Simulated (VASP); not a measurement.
# Ni2MoH4N2 (C2/m) in VASP: single point with HSE06

Aim: the single point of Ni2MoH4N2 with HSE06.

Program: VASP 6.6.1. These are calculated values, not measurements. Logs are shortened: lines on timing, memory, paths and dates and some standing lists are left out, and cuts for length are marked.

### Step 1. The cell of the first run

The structure is monoclinic, space group C2/m (No. 12). Conventional cell: a = 10.265 Å, b = 3.119 Å, c = 4.839 Å, α = 90.00°, β = 105.71°, γ = 90.00°. Within 2.7 Å of Mo (site symmetry 2/m) lie 2 Ni at 1.92 Å and 4 N at 2.05 Å and 8 H at 2.58 to 2.61 Å. Within 2.4 Å of Ni (site symmetry m) lie 3 H at 1.82 to 2.18 Å and 1 Mo at 1.92 Å. Within 1.3 Å of N (site symmetry m) lie 2 H at 0.98 Å. H (site symmetry m) has 1 N at 0.98 Å within 1.3 Å. H (site symmetry m) has 1 N at 0.98 Å within 1.3 Å.

### Step 2. Single point, HSE06

POSCAR reads:

```
Ni2MoH4N2
1.0
    0.0000000000      3.1187000000      0.0000000000
    5.1325520000     -1.5593500000      0.0000000000
    1.3105200000      0.0000000000     -4.6582840000
Mo Ni N H
1 2 2 4
Direct
    0.0000000000      0.0000000000      0.0000000000
    0.8812000000      0.7624000000      0.7537000000
    0.1188000000      0.2376000000      0.2463000000
    0.6067000000      0.2134000000      0.7706000000
    0.3933000000      0.7866000000      0.2294000000
    0.6100000000      0.2200000000      0.5660000000
    0.3900000000      0.7800000000      0.4340000000
    0.7010000000      0.4020000000      0.7762000000
    0.2990000000      0.5980000000      0.2238000000
```

INCAR.step1 reads:

```
SYSTEM = Ni2MoH4N2
ALGO     = Normal         ! electronic algorithm
EDIFF    = 1E-5           ! SCF threshold, eV
ENCUT    = 520            ! plane-wave cutoff, eV
GGA      = PE             ! functional
ISIF     = 2              ! what is computed and relaxed
ISMEAR   = 1              ! smearing method
LASPH    = .True.         ! aspherical terms in the spheres
LCHARG   = .False.        ! write CHGCAR
LREAL    = .False.        ! projectors in reciprocal space
LUSENCCL = .False.      
LWAVE    = .True.         ! write WAVECAR
NBANDS   = 34             ! bands
NELM     = 100            ! most SCF steps
PREC     = Accurate       ! precision mode
SIGMA    = 0.0276         ! smearing width, eV
```

INCAR.step2 reads:

```
SYSTEM = Ni2MoH4N2
ALGO     = Normal         ! electronic algorithm
EDIFF    = 1E-6           ! SCF threshold, eV
ENCUT    = 520            ! plane-wave cutoff, eV
GGA      = PE             ! functional
HFSCREEN = 0.2079         ! screening, 1/A
ISIF     = 2              ! what is computed and relaxed
ISMEAR   = 1              ! smearing method
ISTART   = 1            
LASPH    = .True.         ! aspherical terms in the spheres
LCHARG   = .False.        ! write CHGCAR
LHFCALC  = .True.         ! exact exchange
LREAL    = .False.        ! projectors in reciprocal space
LUSENCCL = .False.      
LWAVE    = .False.        ! write WAVECAR
NBANDS   = 34             ! bands
NELM     = 100            ! most SCF steps
PREC     = Accurate       ! precision mode
PRECFOCK = Fast         
SIGMA    = 0.0276         ! smearing width, eV
```

KPOINTS reads:

```
k-points
0
Gamma
  4 4 2
  0 0 0
```

Potentials or basis: VASP PAW PBE potentials, release 64 (Mo_sv, Ni, N, H).

The run is started by

```console
> cat potpaw_PBE.64/Mo_sv/POTCAR potpaw_PBE.64/Ni/POTCAR potpaw_PBE.64/N/POTCAR potpaw_PBE.64/H/POTCAR > POTCAR
> cp INCAR.step1 INCAR
> mpirun -np 1 vasp_std > vasp.out
> cp INCAR.step2 INCAR
> mpirun -np 1 vasp_std > vasp.out
```

OUTCAR:

```text
SYSTEM = Ni2MoH4N2
   EDIFF = 1E-6
   ENCUT = 520
   GGA = PE
   HFSCREEN = 0.2079
   ISIF = 2
   ISMEAR = 1
   ISTART = 1
   LASPH = .True.
   LHFCALC = .True.
   LREAL = .False.
   NELM = 100
   PREC = Accurate
   PRECFOCK = Fast

 ion  position               nearest neighbor table
   1  0.000  0.000  0.000-   2 1.92   3 1.92   4 2.05   5 2.05   4 2.05   5 2.05
   2  0.881  0.762  0.754-   8 1.82   1 1.92   3 2.96
   3  0.119  0.238  0.246-   9 1.82   1 1.92   2 2.96
   4  0.607  0.213  0.771-   8 0.98   6 0.98   1 2.05   1 2.05
   5  0.393  0.787  0.229-   9 0.98   7 0.98   1 2.05   1 2.05
   6  0.610  0.220  0.566-   4 0.98
   7  0.390  0.780  0.434-   5 0.98
   8  0.701  0.402  0.776-   4 0.98   2 1.82
   9  0.299  0.598  0.224-   5 0.98   3 1.82

  LATTYP: Found a base centered monoclinic cell.
 ALAT       =    10.2651040000
 B/A-ratio  =     0.3038157236
 C/A-ratio  =     0.4714145107
 COS(beta)  =    -0.2708178918

  Lattice vectors:

 A1 = (  -5.1325520000,  -1.5593500000,   0.0000000000)
 A2 = (  -5.1325520000,   1.5593500000,   0.0000000000)
 A3 = (   1.3105200000,   0.0000000000,  -4.6582840000)

Analysis of symmetry for initial positions (statically):
=====================================================================
 Subroutine PRICEL returns:
 Original cell was already a primitive cell.

 Routine SETGRP: Setting up the symmetry group for a
 base centered monoclinic supercell.

 Subroutine GETGRP returns: Found  4 space group operations
 (whereof  4 operations were pure point group operations)
 out of a pool of  4 trial point group operations.

The static configuration has the point symmetry C_2h.

Analysis of symmetry for dynamics (positions and initial velocities):
=====================================================================
 Subroutine PRICEL returns:
 Original cell was already a primitive cell.

 Routine SETGRP: Setting up the symmetry group for a
 base centered monoclinic supercell.

 Subroutine GETGRP returns: Found  4 space group operations
 (whereof  4 operations were pure point group operations)
 out of a pool of  4 trial point group operations.

The dynamic configuration has the point symmetry C_2h.

 Subroutine INISYM returns: Found  4 space group operations
 (whereof  4 operations are pure point group operations),
 and found     1 'primitive' translations

----------------------------------------------------------------------------------------

                                     Primitive cell

  volume of cell :      74.5646

  direct lattice vectors                    reciprocal lattice vectors
     0.000000000  3.118700000  0.000000000     0.097417425  0.320646423  0.027406548
     5.132552000 -1.559350000  0.000000000     0.194834850 -0.000000000  0.054813096
     1.310520000  0.000000000 -4.658284000     0.000000000  0.000000000 -0.214671325

  length of vectors
     3.118700000  5.364201940  4.839118979     0.336237122  0.202398356  0.214671325

  position of ions in fractional coordinates (direct lattice)
     0.000000000  0.000000000  0.000000000
     0.881200000  0.762400000  0.753700000
     0.118800000  0.237600000  0.246300000
     0.606700000  0.213400000  0.770600000
     0.393300000  0.786600000  0.229400000
     0.610000000  0.220000000  0.566000000
     0.390000000  0.780000000  0.434000000
     0.701000000  0.402000000  0.776200000
     0.299000000  0.598000000  0.223800000

  ion indices of the primitive-cell ions
   primitive index   ion index
                 1           1
                 2           2
                 3           3
                 4           4
                 5           5
                 6           6
                 7           7
                 8           8
                 9           9

----------------------------------------------------------------------------------------

 KPOINTS: k-points

Automatic generation of k-mesh.
 Grid dimensions read from file:
 generate k-points for:    4    4    2

 Generating k-lattice:

  Cartesian coordinates                     Fractional coordinates (reciprocal lattice)
     0.024354356  0.080161606  0.006851637     0.250000000  0.000000000 -0.000000000
     0.048708713 -0.000000000  0.013703274     0.000000000  0.250000000 -0.000000000
     0.000000000  0.000000000 -0.107335663     0.000000000  0.000000000  0.500000000

  Length of vectors
     0.084059281  0.050599589  0.107335663

  Shift w.r.t. Gamma in fractional coordinates (k-lattice)
     0.000000000  0.000000000  0.000000000

 Subroutine IBZKPT returns following result:
 ===========================================

 Found     14 irreducible k-points:

 Following reciprocal coordinates:
            Coordinates               Weight
  0.000000  0.000000  0.000000      1.000000
  0.250000  0.000000  0.000000      4.000000
  0.500000  0.000000  0.000000      2.000000
  0.000000  0.250000  0.000000      2.000000
  0.250000  0.250000  0.000000      4.000000
  0.500000  0.250000  0.000000      2.000000
  0.000000  0.500000  0.000000      1.000000
  0.000000  0.000000  0.500000      1.000000
  0.250000  0.000000  0.500000      4.000000
  0.500000  0.000000  0.500000      2.000000
  0.000000  0.250000  0.500000      2.000000
  0.250000  0.250000  0.500000      4.000000
  0.500000  0.250000  0.500000      2.000000
  0.000000  0.500000  0.500000      1.000000
   k-points           NKPTS =     14   k-points in BZ     NKDIM =     32   number of bands    NBANDS=     34
   number of dos      NEDOS =    301   number of ions     NIONS =      9
   total plane-waves  NPLWV =  34560
   dimension x,y,z NGX =    24 NGY =   40 NGZ =   36
   dimension x,y,z NGXF=    48 NGYF=   80 NGZF=   72
   ions per type =               1   2   2   4
   NGX,Y,Z   is equivalent  to a cutoff of  12.79, 12.40, 12.37 a.u.
   NGXF,Y,Z  is equivalent  to a cutoff of  25.59, 24.79, 24.74 a.u.
 SYSTEM =  Ni2MoH4N2
   PREC   = accura    normal or accurate (medium, high low for compatibility)
   ISTART =      1    job   : 0-new  1-cont  2-samecut
   ICHARG =      0    charge: 1-file 2-atom 10-const
   ISPIN  =      1    spin polarized calculation?
   LNONCOLLINEAR =      F non collinear calculations
   LSORBIT =      F    spin-orbit coupling
   LASPH  =      T    aspherical Exc in radial PAW
   ENCUT  =  520.0 eV  38.22 Ry    6.18 a.u.   5.80  9.97  9.00*2*pi/ulx,y,z
   NELM   =    100;   NELMIN=  2; NELMDL=  0     # of ELM steps
   EDIFF  = 0.1E-05   stopping-criterion for ELM
   LREAL  =      F    real-space projection
   EDIFFG = 0.1E-04   stopping-criterion for IOM
   NSW    =      0    number of steps for IOM
   IBRION =     -1    ionic relax: 0-MD 1-quasi-New 2-CG
   NFREE  =      0    steps in history (QN), initial steepest desc. (CG)
   ISIF   =      2    stress and relaxation
   ISYM   =      3    0-nonsym 1-usesym 2-fastsym
   POTIM  = 0.5000    time-step for ionic-motion
   TEBEG  =    0.0;   TEEND  =   0.0 temperature during run
   PSTRESS=    0.0 pullay stress
   NELECT =      48.0000    total number of electrons
   NUPDOWN=      -1.0000    fix difference up-down
   EMIN   =  10.00;   EMAX   =-10.00  energy-range for DOS
   EFERMI =   0.00;   METHOD = LEGACY
   ISMEAR =     1;   SIGMA  =   0.03  broadening in eV -4-tet -1-fermi 0-gaus
   EFERMI_NEDOS =   21; number of points for ismear=-14 and -15
   IALGO  =     38    algorithm
   IMIX   =      1    mixing-type and parameters
     AMIX     =   0.40;   BMIX     =  1.00
     AMIX_MAG =   1.60;   BMIX_MAG =  1.00
  volume/ion in A,a.u.               =       8.28        55.91
  Fermi-wavevector in a.u.,A,eV,Ry     =   1.413549  2.671221 27.186092  1.998121
  Thomas-Fermi vector in A             =   2.535183
   LORBIT       =      0    0 simple, 1 ext, 2 COOP (PROOUT), +10 PAW based schemes
   GGA     = PE    functional components
   LHFCALC =     T    Hartree Fock is set to
   PRECFOCK=fast      Normal, Fast or Accurate (Low or Medium for compatibility)
   ENCUT4O =  -1.0   cutoff for four orbital integrals eV
   NKREDX  =     1    reduce k-point grid by
   NKREDY  =     1    reduce k-point grid by
   NKREDZ  =     1    reduce k-point grid by
   AEXX    =    0.2500 exact exchange contribution
   HFSCREEN=    0.2079 screening length (either q_TF or 0.3 A-1)
   HFSCREENC=   0.2079 screening length for correlation (either q_TF or 0.3 A-1)
   ENCUTFOCK=  -1.0 apply spherical cutoff to Coloumb kernel
   IVDW    =     0    specifies the selected vdW correction
   LEPSILON=     F    determine dielectric tensor
   LRPA    =     F    only Hartree local field effects (RPA)
 non-spin polarized calculation
 Methfessel and Paxton  Order N= 1 SIGMA  =   0.03
  energy-cutoff  :      520.00
  volume of cell :       74.56
 maximum number of plane-waves:      2024
 NGX is ok and might be reduce to    24
  NGX = 14; NGY = 24; NGZ = 24

 number of electron      47.9999998 magnetization

 Free energy of the ion-electron system (eV)
  ---------------------------------------------------
  ext. energy  EPLUGINS =         0.00000000
  ---------------------------------------------------
  free energy    TOTEN  =       -55.00879886 eV

  energy without entropy =      -55.00889888  energy(sigma->0) =      -55.00883220

 E-fermi :   6.8690     XC(G=0):  -9.2108

 val. band max:        6.7332096652   @ k =   0.0000   0.0000   0.0000
 cond. band min:       6.8922784637   @ k =   0.5000   0.2500   0.0000
 fundamental gap:      0.1590687986
 Fermi energy:         6.8690425146

 k-point     1 :       0.0000    0.0000    0.0000
  band No.  band energies     occupation
      1     -59.6750      2.00000
      2     -32.8500      2.00000
      3     -32.3866      2.00000
      4     -32.2418      2.00000
      5     -14.3762      2.00000
      6     -13.2850      2.00000
[... 26 lines left out ...]
     33      15.5773      0.00000
     34      17.9694      0.00000

 k-point     2 :       0.2500    0.0000    0.0000
  band No.  band energies     occupation
      1     -59.6587      2.00000
      2     -32.8303      2.00000
      3     -32.4799      2.00000
      4     -32.3418      2.00000
      5     -13.8954      2.00000
      6     -13.5225      2.00000
[... 26 lines left out ...]
     33      15.0282      0.00000
     34      15.9828      0.00000
[... 405 lines left out ...]
     33      14.9518      0.00000
     34      16.6443      0.00000

 k-point    14 :       0.0000    0.5000    0.5000
  band No.  band energies     occupation
      1     -59.6749      2.00000
      2     -32.8520      2.00000
      3     -32.3865      2.00000
      4     -32.2422      2.00000
      5     -14.2282      2.00000
      6     -13.3767      2.00000
[... 26 lines left out ...]
     33      16.1976      0.00000
     34      17.2994      0.00000

------------------------ aborting loop because EDIFF is reached ----------------------------------------

  FORCE on cell =-STRESS in cart. coord.  units (eV):
  Direction    XX          YY          ZZ          XY          YZ          ZX
  --------------------------------------------------------------------------------------
  -------------------------------------------------------------------------------------
  Total       31.5050202      1.3966029     22.9832509      0.0000000      0.0000000    -11.4265388
  in kB      676.9512953     30.0089372    493.8432479      0.0000000      0.0000000   -245.5230998
  external PRESSURE =     400.2678268 kB  Pullay stress =       0.0000000 kB

 VOLUME and BASIS-vectors are now :
 -----------------------------------------------------------------------------
  energy-cutoff  :      520.00
  volume of cell :       74.56
      direct lattice vectors                 reciprocal lattice vectors
     0.000000000  3.118700000  0.000000000     0.097417425  0.320646423  0.027406548
     5.132552000 -1.559350000  0.000000000     0.194834850 -0.000000000  0.054813096
     1.310520000  0.000000000 -4.658284000     0.000000000  0.000000000 -0.214671325

 POSITION                                       TOTAL-FORCE (eV/Angst)
 -----------------------------------------------------------------------------------
      0.00000      0.00000      0.00000         0.000000      0.000000     -0.000000
      4.90080      1.55935     -3.51095        -4.391712      0.000000      4.120411
      1.54228      0.00000     -1.14734         4.391712     -0.000000     -4.120411
      2.10517      1.55935     -3.58967         0.000023     -0.000000      0.152929
      4.33790     -0.00000     -1.06861        -0.000023     -0.000000     -0.152929
      1.87092      1.55935     -2.63659        -0.634237     -0.000000      2.191168
      4.57216      0.00000     -2.02170         0.634237     -0.000000     -2.191168
      3.08051      1.55935     -3.61576         2.104895     -0.000000     -0.108728
      3.36256      0.00000     -1.04252        -2.104895      0.000000      0.108728
 -----------------------------------------------------------------------------------
    total drift:                                0.000002      0.000002     -0.000000

  FREE ENERGIE OF THE ION-ELECTRON SYSTEM (eV)
  ---------------------------------------------------
  free  energy   TOTEN  =       -55.0087988624 eV

  energy  without entropy=      -55.0088988763  energy(sigma->0) =      -55.00883220
```

It took 36 min on 1 × NVIDIA H100 80GB with 1 thread of AMD EPYC 7R13 (Zen 3), shared host; peak memory 1.2 GiB.

Results:

| Item | Value |
| --- | --- |
| Free energy | -55.0088 eV |
| Pressure | 40.0 GPa |
| Largest force | 6.022 eV/Å |
| Band gap on the k mesh | zero (bands 24 and 25 overlap by 1.42 eV) |

Forces in eV/Å, atoms in the order of the input:
```
Mo   0.000  0.000  0.000
Ni  -4.392  0.000  4.120
Ni   4.392  0.000 -4.120
N    0.000  0.000  0.153
N    0.000  0.000 -0.153
H   -0.634  0.000  2.191
H    0.634  0.000 -2.191
H    2.105  0.000 -0.109
H   -2.105  0.000  0.109
```

Stress tensor (GPa, compression positive):
```
 67.70   0.00 -24.55
  0.00   3.00   0.00
-24.55   0.00  49.38
```

Caveat: the k points lie up to 0.66 Å⁻¹ apart, too coarse for converged energies and pressures of a metal; the PAW data sets were made with another functional, which shifts forces and pressure a little; the run has no spin polarisation. Spin polarisation is off, so any magnetic state and its effect on volume and gap are missing.
